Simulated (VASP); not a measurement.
# Be (Fm-3m) in VASP: notebook

The runs below take Be through single point, with PBEsol.

Everything below comes from runs of VASP 6.6.1. Logs are shortened: lines on timing, memory, paths and dates and some standing lists are left out, and cuts for length are marked.

## Step 1: The cell of the first run

The structure is cubic, space group Fm-3m (No. 225). Conventional cell: a = 3.146 Å, b = 3.146 Å, c = 3.146 Å, α = 90.00°, β = 90.00°, γ = 90.00°. Within 2.9 Å of Be (site symmetry m-3m) lie 12 Be at 2.22 Å.

This isn't the form of Be at room conditions, which is hcp.

## Step 2: Single point, PBEsol

The input, INCAR:

```
SYSTEM = Be
  PREC = Accurate
  ENCUT = 520
  EDIFF = 1E-6
  ISMEAR = 0
  SIGMA = 0.1
  LREAL = .FALSE.
  LASPH = .TRUE.
  NELM = 80
  ALGO = Normal
  ISIF = 2
  LWAVE = .FALSE.
  LCHARG = .TRUE.
  GGA = PS
  LELF = .TRUE.
  LVHAR = .TRUE.
  NBANDS = 7
```

The input, KPOINTS:

```
regular mesh
0
G
  30 30 30
  0 0 0
```

The input, POSCAR:

```
Be
1.0
    0.0000000000      1.5730955712      1.5730955712
    1.5730955712      0.0000000000      1.5730955712
    1.5730955712      1.5730955712      0.0000000000
Be
1
Direct
    0.0000000000      0.0000000000      0.0000000000
```

Potentials or basis: VASP PAW PBE potentials, release 64 (Be).

Launch:

```console
cat potpaw_PBE.64/Be/POTCAR > POTCAR
mpirun -np 1 vasp_std > vasp.out
```

OUTCAR:

```text
SYSTEM = Be
   PREC = Accurate
   ENCUT = 520
   EDIFF = 1E-6
   ISMEAR = 0
   LREAL = .FALSE.
   LASPH = .TRUE.
   NELM = 80
   ISIF = 2
   GGA = PS

 ion  position               nearest neighbor table
   1  0.000  0.000  0.000-

  LATTYP: Found a face centered cubic cell.
 ALAT       =     3.1461911424

  Lattice vectors:

 A1 = (   0.0000000000,   1.5730955712,   1.5730955712)
 A2 = (   1.5730955712,   0.0000000000,   1.5730955712)
 A3 = (   1.5730955712,   1.5730955712,   0.0000000000)

Analysis of symmetry for initial positions (statically):
=====================================================================
 Subroutine PRICEL returns:
 Original cell was already a primitive cell.

 Routine SETGRP: Setting up the symmetry group for a
 face centered cubic supercell.

 Subroutine GETGRP returns: Found 48 space group operations
 (whereof 48 operations were pure point group operations)
 out of a pool of 48 trial point group operations.

The static configuration has the point symmetry O_h .

Analysis of symmetry for dynamics (positions and initial velocities):
=====================================================================
 Subroutine PRICEL returns:
 Original cell was already a primitive cell.

 Routine SETGRP: Setting up the symmetry group for a
 face centered cubic supercell.

 Subroutine GETGRP returns: Found 48 space group operations
 (whereof 48 operations were pure point group operations)
 out of a pool of 48 trial point group operations.

The dynamic configuration has the point symmetry O_h .

 Subroutine INISYM returns: Found 48 space group operations
 (whereof 48 operations are pure point group operations),
 and found     1 'primitive' translations

----------------------------------------------------------------------------------------

                                     Primitive cell

  volume of cell :       7.7857

  direct lattice vectors                    reciprocal lattice vectors
     0.000000000  1.573095571  1.573095571    -0.317844643  0.317844643  0.317844643
     1.573095571  0.000000000  1.573095571     0.317844643 -0.317844643  0.317844643
     1.573095571  1.573095571  0.000000000     0.317844643  0.317844643 -0.317844643

  length of vectors
     2.224693092  2.224693092  2.224693092     0.550523070  0.550523070  0.550523070

  position of ions in fractional coordinates (direct lattice)
     0.000000000  0.000000000  0.000000000

  ion indices of the primitive-cell ions
   primitive index   ion index
                 1           1

----------------------------------------------------------------------------------------

 KPOINTS: regular mesh

Automatic generation of k-mesh.
 Grid dimensions read from file:
 generate k-points for:   30   30   30

 Generating k-lattice:

  Cartesian coordinates                     Fractional coordinates (reciprocal lattice)
    -0.010594821  0.010594821  0.010594821     0.033333333  0.000000000  0.000000000
     0.010594821 -0.010594821  0.010594821     0.000000000  0.033333333  0.000000000
     0.010594821  0.010594821 -0.010594821     0.000000000  0.000000000  0.033333333

  Length of vectors
     0.018350769  0.018350769  0.018350769

  Shift w.r.t. Gamma in fractional coordinates (k-lattice)
     0.000000000  0.000000000  0.000000000

 Subroutine IBZKPT returns following result:
 ===========================================

 Found    752 irreducible k-points:

 Following reciprocal coordinates:
            Coordinates               Weight
  0.000000  0.000000  0.000000      1.000000
  0.033333  0.000000  0.000000      8.000000
  0.066667  0.000000  0.000000      8.000000
  0.100000  0.000000  0.000000      8.000000
  0.133333  0.000000  0.000000      8.000000
  0.166667  0.000000  0.000000      8.000000
[... 16 lines left out ...]
  0.233333  0.033333  0.000000     24.000000
  0.266667  0.033333  0.000000     24.000000
 [... further k-points ...]
   k-points           NKPTS =    752   k-points in BZ     NKDIM =    752   number of bands    NBANDS=      7
   number of dos      NEDOS =    301   number of ions     NIONS =      1
   total plane-waves  NPLWV =   5832
   dimension x,y,z NGX =    18 NGY =   18 NGZ =   18
   dimension x,y,z NGXF=    36 NGYF=   36 NGZF=   36
   ions per type =               1
   NGX,Y,Z   is equivalent  to a cutoff of  13.45, 13.45, 13.45 a.u.
   NGXF,Y,Z  is equivalent  to a cutoff of  26.90, 26.90, 26.90 a.u.
 SYSTEM =  Be
   PREC   = accura    normal or accurate (medium, high low for compatibility)
   ISTART =      0    job   : 0-new  1-cont  2-samecut
   ICHARG =      2    charge: 1-file 2-atom 10-const
   ISPIN  =      1    spin polarized calculation?
   LNONCOLLINEAR =      F non collinear calculations
   LSORBIT =      F    spin-orbit coupling
   LASPH  =      T    aspherical Exc in radial PAW
   ENCUT  =  520.0 eV  38.22 Ry    6.18 a.u.   4.14  4.14  4.14*2*pi/ulx,y,z
   NELM   =     80;   NELMIN=  2; NELMDL= -5     # of ELM steps
   EDIFF  = 0.1E-05   stopping-criterion for ELM
   LREAL  =      F    real-space projection
[... 7 lines left out ...]
   TEBEG  =    0.0;   TEEND  =   0.0 temperature during run
   PSTRESS=    0.0 pullay stress
   NELECT =       2.0000    total number of electrons
   NUPDOWN=      -1.0000    fix difference up-down
   EMIN   =  10.00;   EMAX   =-10.00  energy-range for DOS
   EFERMI =   0.00;   METHOD = LEGACY
   ISMEAR =     0;   SIGMA  =   0.10  broadening in eV -4-tet -1-fermi 0-gaus
   EFERMI_NEDOS =   21; number of points for ismear=-14 and -15
   IALGO  =     38    algorithm
   IMIX   =      4    mixing-type and parameters
     AMIX     =   0.40;   BMIX     =  1.00
     AMIX_MAG =   1.60;   BMIX_MAG =  1.00
  volume/ion in A,a.u.               =       7.79        52.54
  Fermi-wavevector in a.u.,A,eV,Ry     =   1.040686  1.966611 14.735482  1.083027
  Thomas-Fermi vector in A             =   2.175273
   LORBIT       =      0    0 simple, 1 ext, 2 COOP (PROOUT), +10 PAW based schemes
   GGA     = PS    functional components
   LHFCALC =     F    Hartree Fock is set to
   AEXX    =    0.0000 exact exchange contribution
   IVDW    =     0    specifies the selected vdW correction
   LEPSILON=     F    determine dielectric tensor
   LRPA    =     F    only Hartree local field effects (RPA)
 non-spin polarized calculation
 Gauss-broadening in eV      SIGMA  =   0.10
  energy-cutoff  :      520.00
  volume of cell :        7.79
 maximum number of plane-waves:       222
 NGX is ok and might be reduce to    18
   NGX =  9   NGY =  9   NGZ =  9

 number of electron       2.0000000 magnetization

 Free energy of the ion-electron system (eV)
  ---------------------------------------------------
  ext. energy  EPLUGINS =         0.00000000
  ---------------------------------------------------
  free energy    TOTEN  =        -3.91913151 eV

  energy without entropy =       -3.91879036  energy(sigma->0) =       -3.91896093

 E-fermi :   7.6609     XC(G=0): -10.6623

 val. band max:        7.6607670362   @ k =  -0.3333   0.4000   0.0667
 cond. band min:       7.7046663079   @ k =   0.5000   0.0000   0.0000
 fundamental gap:      0.0438992717
 Fermi energy:         7.6609105682

 k-point     1 :       0.0000    0.0000    0.0000
  band No.  band energies     occupation
      1      -4.2896      2.00000
      2      27.2629      0.00000
      3      27.2629      0.00000
      4      27.2629      0.00000
      5      36.9729      0.00000
      6      36.9729      0.00000
      7      36.9729      0.00000

 k-point     2 :       0.0333    0.0000    0.0000
  band No.  band energies     occupation
      1      -4.2527      2.00000
      2      26.9570      0.00000
      3      27.1967      0.00000
      4      27.1967      0.00000
      5      36.3472      0.00000
      6      37.1002      0.00000
      7      37.1002      0.00000

 k-point     3 :       0.0667    0.0000    0.0000
  band No.  band energies     occupation
      1      -4.1420      2.00000
      2      26.0774      0.00000
      3      27.0111      0.00000
      4      27.0111      0.00000
      5      35.5973      0.00000
      6      37.4579      0.00000
      7      37.4579      0.00000

 k-point     4 :       0.1000    0.0000    0.0000
  band No.  band energies     occupation
      1      -3.9576      2.00000
      2      24.7472      0.00000
      3      26.7379      0.00000
      4      26.7379      0.00000
      5      35.2173      0.00000
      6      37.9726      0.00000
      7      37.9726      0.00000

 k-point     5 :       0.1333    0.0000    0.0000
  band No.  band energies     occupation
      1      -3.6994      2.00000
      2      23.1341      0.00000
      3      26.4143      0.00000
      4      26.4143      0.00000
      5      35.1730      0.00000
      6      38.5031      0.00000
      7      38.5031      0.00000

 k-point     6 :       0.1667    0.0000    0.0000
  band No.  band energies     occupation
      1      -3.3677      2.00000
      2      21.3798      0.00000
      3      26.0726      0.00000
      4      26.0726      0.00000
      5      35.3708      0.00000
      6      38.8034      0.00000
      7      38.8034      0.00000

 k-point     7 :       0.2000    0.0000    0.0000
  band No.  band energies     occupation
      1      -2.9629      2.00000
      2      19.5779      0.00000
      3      25.7376      0.00000
      4      25.7376      0.00000
      5      35.7309      0.00000
      6      38.6304      0.00000
      7      38.6304      0.00000
[... 121 lines left out ...]
 k-point    20 :       0.1333    0.0333    0.0000
  band No.  band energies     occupation
      1      -3.7607      2.00000
      2      23.6827      0.00000
      3      25.8890      0.00000
      4      26.9524      0.00000
      5      34.6545      0.00000
      6      38.3490      0.00000
      7      39.0187      0.00000

 k-point    21 :       0.1667    0.0333    0.0000
  band No.  band energies     occupation
      1      -3.4533      2.00000
      2      21.9749      0.00000
      3      25.4969      0.00000
      4      26.6826      0.00000
      5      34.8342      0.00000
      6      38.5252      0.00000
      7      39.4649      0.00000

 k-point    22 :       0.2000    0.0333    0.0000
  band No.  band energies     occupation
      1      -3.0726      2.00000
      2      20.1881      0.00000
      3      25.1313      0.00000
      4      26.3774      0.00000
      5      35.1502      0.00000
      6      38.1791      0.00000
      7      39.4908      0.00000

 k-point    23 :       0.2333    0.0333    0.0000
  band No.  band energies     occupation
      1      -2.6194      2.00000
      2      18.3919      0.00000
      3      24.8063      0.00000
      4      26.0614      0.00000
      5      35.4452      0.00000
      6      37.6180      0.00000
      7      39.0487      0.00000

 k-point    24 :       0.2667    0.0333    0.0000
  band No.  band energies     occupation
      1      -2.0953      2.00000
      2      16.6286      0.00000
      3      24.5307      0.00000
      4      25.7511      0.00000
      5      35.4096      0.00000
      6      37.4126      0.00000
      7      38.3383      0.00000

 [... further k-points ...]
[... 5 lines left out ...]
  --------------------------------------------------------------------------------------
  -------------------------------------------------------------------------------------
  Total        0.0200009      0.0200009      0.0200009     -0.0000000      0.0000000     -0.0000000
  in kB        4.1158984      4.1158984      4.1158984     -0.0000000      0.0000000     -0.0000000
  external PRESSURE =       4.1158984 kB  Pullay stress =       0.0000000 kB

 VOLUME and BASIS-vectors are now :
 -----------------------------------------------------------------------------
  energy-cutoff  :      520.00
  volume of cell :        7.79
      direct lattice vectors                 reciprocal lattice vectors
     0.000000000  1.573095571  1.573095571    -0.317844643  0.317844643  0.317844643
     1.573095571  0.000000000  1.573095571     0.317844643 -0.317844643  0.317844643
     1.573095571  1.573095571  0.000000000     0.317844643  0.317844643 -0.317844643

 POSITION                                       TOTAL-FORCE (eV/Angst)
 -----------------------------------------------------------------------------------
      0.00000      0.00000      0.00000         0.000000     -0.000000      0.000000
 -----------------------------------------------------------------------------------
    total drift:                                0.000000      0.000000      0.000000

  FREE ENERGIE OF THE ION-ELECTRON SYSTEM (eV)
  ---------------------------------------------------
  free  energy   TOTEN  =        -3.9191315060 eV

  energy  without entropy=       -3.9187903626  energy(sigma->0) =       -3.91896093
```

Run time: 64 s. Hardware: 1 thread of Intel Xeon 8259CL, shared host; peak memory 0.14 GiB.

Results:

```yaml
Free_energy: -3.9191 eV
Pressure: 0.4 GPa
Band_gap_on_the_k_mesh: zero (bands 1 and 2 overlap by 0.71 eV)
```

Caveat: the PAW data sets were made with another functional, which shifts forces and pressure a little.

## Step 3: Single point, PBEsol

The input, INCAR:

```
SYSTEM = Be
ALGO = Normal ; EDIFF = 1E-6
ENCUT = 520 ; GGA = PS
ISIF = 2 ; ISMEAR = 0
LASPH = .True. ; LCHARG = .False.
LREAL = .False. ; LWAVE = .False.
NBANDS = 7 ; NELM = 60
PREC = Accurate ; SIGMA = 0.1
```

The input, KPOINTS:

```
k-points
0
Gamma
  30 30 30
  0 0 0
```

The input, POSCAR:

```
Be
1.0
    0.0000000000      1.5732870198      1.5732870198
    1.5732870198      0.0000000000      1.5732870198
    1.5732870198      1.5732870198      0.0000000000
Be
1
Direct
    0.5000000000      0.5000000000      0.5000000000
```

Potentials or basis: VASP PAW PBE potentials, release 64 (Be).

Launch:

```console
cat potpaw_PBE.64/Be/POTCAR > POTCAR
mpirun -np 1 vasp_std > vasp.out
```

OUTCAR:

```text
SYSTEM = Be
   EDIFF = 1E-6
   ENCUT = 520
   GGA = PS
   ISIF = 2
   ISMEAR = 0
   LASPH = .True.
   LREAL = .False.
   NELM = 60
   PREC = Accurate

 ion  position               nearest neighbor table
   1  0.500  0.500  0.500-

  LATTYP: Found a face centered cubic cell.
 ALAT       =     3.1465740396

  Lattice vectors:

 A1 = (   0.0000000000,   1.5732870198,   1.5732870198)
 A2 = (   1.5732870198,   0.0000000000,   1.5732870198)
 A3 = (   1.5732870198,   1.5732870198,   0.0000000000)
[... 189 lines left out ...]
      7      36.9630      0.00000
[... 221 lines left out ...]
 k-point    24 :       0.2667    0.0333    0.0000
  band No.  band energies     occupation
      1      -2.0966      2.00000
      2      16.6228      0.00000
      3      24.5228      0.00000
      4      25.7427      0.00000
      5      35.3999      0.00000
      6      37.4021      0.00000
      7      38.3279      0.00000

 [... further k-points ...]
[... 5 lines left out ...]
  --------------------------------------------------------------------------------------
  -------------------------------------------------------------------------------------
  Total        0.0178246      0.0178246      0.0178246      0.0000000      0.0000000      0.0000000
  in kB        3.6667026      3.6667026      3.6667026      0.0000000      0.0000000      0.0000000
  external PRESSURE =       3.6667026 kB  Pullay stress =       0.0000000 kB

 VOLUME and BASIS-vectors are now :
 -----------------------------------------------------------------------------
  energy-cutoff  :      520.00
  volume of cell :        7.79
      direct lattice vectors                 reciprocal lattice vectors
     0.000000000  1.573287020  1.573287020    -0.317805965  0.317805965  0.317805965
     1.573287020  0.000000000  1.573287020     0.317805965 -0.317805965  0.317805965
     1.573287020  1.573287020  0.000000000     0.317805965  0.317805965 -0.317805965

 POSITION                                       TOTAL-FORCE (eV/Angst)
 -----------------------------------------------------------------------------------
      1.57329      1.57329      1.57329         0.000000      0.000000      0.000000
 -----------------------------------------------------------------------------------
    total drift:                                0.000000      0.000000      0.000000

  FREE ENERGIE OF THE ION-ELECTRON SYSTEM (eV)
  ---------------------------------------------------
  free  energy   TOTEN  =        -3.9191384079 eV

  energy  without entropy=       -3.9187951918  energy(sigma->0) =       -3.91896680
```

stdout:

```text
POSCAR found type information on POSCAR Be
 POSCAR found :  1 types and       1 ions
 scaLAPACK will be used
 -----------------------------------------------------------------------------
|                                                                             |
|                                                                             |
|     You enforced a specific xc type in the INCAR file but a different       |
|     I HOPE YOU KNOW WHAT YOU ARE DOING!                                     |
|                                                                             |
 -----------------------------------------------------------------------------

 LDA part: xc-table for (Slater+PW92), standard interpolation
 POSCAR, INCAR and KPOINTS ok, starting setup
 FFT: planning ... GRIDC
 FFT: planning ... GRID_SOFT
 FFT: planning ... GRID
 WAVECAR not read
 entering main loop
```

It took 63 s on 1 thread of Intel Xeon 8259CL, shared host; peak memory 0.14 GiB.

Results:

```
Free energy            : -3.9191 eV
Pressure               : 0.4 GPa
Band gap on the k mesh : zero (bands 1 and 2 overlap by 0.71 eV)
```

Caveat: the PAW data sets were made with another functional, which shifts forces and pressure a little.
